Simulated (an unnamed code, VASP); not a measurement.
Two plane-wave programs on BiTe3

The input INCAR:

```
SYSTEM = BiTe3
ALGO = Normal
EDIFF = 1E-6
ENCUT = 500
GGA = PE
GGA_COMPAT = .FALSE.
ISIF = 2
ISMEAR = 0
LASPH = .TRUE.
LCHARG = .FALSE.
LREAL = .FALSE.
LWAVE = .FALSE.
NBANDS = 43
NELM = 120
PREC = Accurate
SIGMA = 0.2
```

The input KPOINTS:

```
k-points
0
G
  6 4 4
  0 0 0
```

The input POSCAR:

```
BiTe3
1.0
    0.0000000000      4.4479250958      0.0000000000
   -6.4511542119      0.0000000000      0.0730269712
    3.3323619649      0.0000000000      9.4736841532
Bi Te
2 6
Direct
    0.7500000000      0.6865448105      0.3732390632
    0.2500000000      0.3134551895      0.6267609368
    0.2500000000      0.5734908268      0.1466455970
    0.2500000000      0.0563293946      0.1116705153
    0.2500000000      0.8129209781      0.6267305743
    0.7500000000      0.4265091732      0.8533544030
    0.7500000000      0.9436706054      0.8883294847
    0.7500000000      0.1870790219      0.3732694257
```

Input for the unnamed code:

```yaml
crystal:
  lattice:
    - [0.0, 4.4479250958, 0.0]
    - [-6.4511542119, 0.0, 0.0730269712]
    - [3.3323619649, 0.0, 9.4736841532]
  atoms:
    - { symbol: Bi, position: [0.75, 0.6865448105, 0.3732390632] }
    - { symbol: Bi, position: [0.25, 0.3134551895, 0.6267609368] }
    - { symbol: Te, position: [0.25, 0.5734908268, 0.146645597] }
    - { symbol: Te, position: [0.25, 0.0563293946, 0.1116705153] }
    - { symbol: Te, position: [0.25, 0.8129209781, 0.6267305743] }
    - { symbol: Te, position: [0.75, 0.4265091732, 0.853354403] }
    - { symbol: Te, position: [0.75, 0.9436706054, 0.8883294847] }
    - { symbol: Te, position: [0.75, 0.1870790219, 0.3732694257] }
basis:
  ecutwfc: 420
kpoints:
  mp_grid: { grid: [6, 4, 4] }
hamiltonian:
  xc: pbe
scf:
  occupations: { method: gaussian, width: 0.2 }
  lower_state_search: "off"
output:
  forces: true
  stress: true
  eigenvalues: true
```

Alike in both runs: task single point; functional PBE; k mesh 6 × 4 × 4; occupations gaussian, width 0.2 eV; no spin polarisation.

|  | VASP | unnamed code |
| --- | --- | --- |
| version | VASP 6.6.1 | unnamed code |
| potentials or method | VASP PAW PBE potentials, release 64 (Bi_d, Te) | scalar-relativistic, plane waves, PAW |
| plane-wave cutoff (eV) | 500 | 420 |
| valence electrons in the cell | 66 | 126 |

|  | VASP | unnamed code | unnamed code less VASP |
| --- | --- | --- | --- |
| gap on the k mesh at the Fermi level (eV) | none | none | - |
| pressure (GPa) | 0.0 | 0.0 | +0.03 |
| traceless stress, the component that is largest in VASP (GPa) | -0.39 | -0.38 | +0.016 |
| rms of the force components (eV/Å) | 0.035 | 0.036 | +0.0002 |

Atom by atom the forces differ by 0.003 eV/Å (rms over components). A gap of «none» marks a metal or a gap that the smearing closes. VASP's potentials hold 66 valence electrons a cell and the unnamed code's 126, so a difference there can come from the potentials and not from the codes.

Spin-orbit coupling is off throughout.

Time and hardware:

- unnamed code: 37 s of wall time on 1 thread of an Intel Xeon Platinum 8259CL (Skylake/Cascade Lake), started by `dft run input.yaml --threads 1 --pin off --max-ram 2560MiB --backend cpu --events-out ev --progress --plain --runs-dir out`.

Each time is that of a single run on a shared host, so it is rough. A time includes anything else that the run computed. The unnamed code was a development build.
